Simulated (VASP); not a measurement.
Input of a VASP 6.6.1 run:

Contents of INCAR:

```
PREC     = Accurate       # precision mode
ENCUT    = 520            # plane-wave cutoff, eV
EDIFF    = 1E-6           # SCF threshold, eV
ISMEAR   = -1             # smearing method
SIGMA    = 0.01           # smearing width, eV
LREAL    = False          # projectors in reciprocal space
LASPH    = True           # aspherical terms in the spheres
NELM     = 120            # most SCF steps
ALGO     = Normal         # electronic algorithm
ISIF     = 2              # what is computed and relaxed
LWAVE    = False          # write WAVECAR
LCHARG   = True           # write CHGCAR
GGA      = CA             # functional
LELF     = True           # ELF
LVHAR    = True         
NELECT   = 186.0        
NBANDS   = 112            # bands
GGA_COMPAT= False
```

Contents of KPOINTS:

```
Automatic mesh
0
Gamma
  1 1 1
  0.25 0.25 0.25
```

Contents of POSCAR:

```
Hf8CuO16
1.0
   -0.8929106200      5.2124939800      5.2775973300
    4.2687115500      0.0000000000      5.2725637200
    5.1616221700      5.2124939800     -0.0050336100
Hf O Cu
8 16 1
Direct
    0.4474054200      0.2634658300      0.0116416000
    0.9324057700      0.7740885800      0.5225305900
    0.0064988100      0.7874038200      0.9320658100
    0.5199386800      0.2797185400      0.4430091600
    0.0552347100      0.2344157800      0.4893793900
    0.5687343000      0.7392484200      0.9804448700
    0.4935134300      0.7211849500      0.5495717800
    0.9898154000      0.2245476800      0.0517607200
    0.1348897300      0.8467908700      0.6037610200
    0.6458910700      0.3389512400      0.1029173000
    0.1049871500      0.4213889400      0.1315684600
    0.6044769600      0.9212710400      0.6363919900
    0.3661170700      0.6602035700      0.8978840000
    0.8659419200      0.1582251000      0.3940770700
    0.3918339800      0.0906813100      0.3661357800
    0.8985318600      0.5860072700      0.8599932500
    0.3046273100      0.0276394500      0.0464390000
    0.8039284400      0.5328432000      0.5466042300
    0.0494773600      0.1202838300      0.8015735400
    0.5599342700      0.6231103700      0.2976802800
    0.1957296200      0.4678450600      0.4787933500
    0.6999005900      0.9769411200      0.9459419800
    0.4547455600      0.3859245400      0.6962085600
    0.9407108300      0.8846825200      0.1991666500
    0.2324999200      0.6466641500      0.1934228600
```

Potentials or basis: VASP PAW LDA potentials, release 64 (Hf_pv, O, Cu).

Command:

```console
$ cat potpaw_LDA.64/Hf_pv/POTCAR potpaw_LDA.64/O/POTCAR potpaw_LDA.64/Cu/POTCAR > POTCAR
$ mpirun -np 1 vasp_std > vasp.out
```

Question: What does it give for the largest force?

Answer: 0.476 eV/Å.

Forces on the atoms (eV/Å):
```
Hf  -0.104 -0.172 -0.027
Hf  -0.082 -0.109 -0.079
Hf   0.066 -0.061  0.102
Hf   0.017  0.037  0.144
Hf   0.086  0.201 -0.056
Hf   0.118  0.146  0.051
Hf  -0.071  0.037 -0.164
Hf  -0.014 -0.017 -0.179
O    0.262 -0.066 -0.083
O    0.187  0.006 -0.030
O   -0.171  0.060  0.096
O   -0.222  0.075  0.071
O    0.106  0.261 -0.111
O   -0.159  0.031  0.022
O    0.176 -0.028  0.010
O    0.256 -0.067  0.071
O   -0.006  0.051  0.125
O    0.013  0.014  0.214
O    0.053 -0.142 -0.141
O    0.047 -0.134 -0.184
O   -0.241 -0.344  0.159
O   -0.054 -0.035 -0.222
O   -0.044  0.113  0.150
O   -0.246  0.351  0.206
Cu   0.029 -0.207 -0.142
```

Caveat: the k points lie up to 0.55 Å⁻¹ apart; the cell carries a net charge on a neutralising background, which shifts energy and pressure.

Cost: the LDA single point behind this (25 atoms in its input) took 2.5 min on one MPI rank of Intel Xeon 8481C. The host was shared with other jobs.
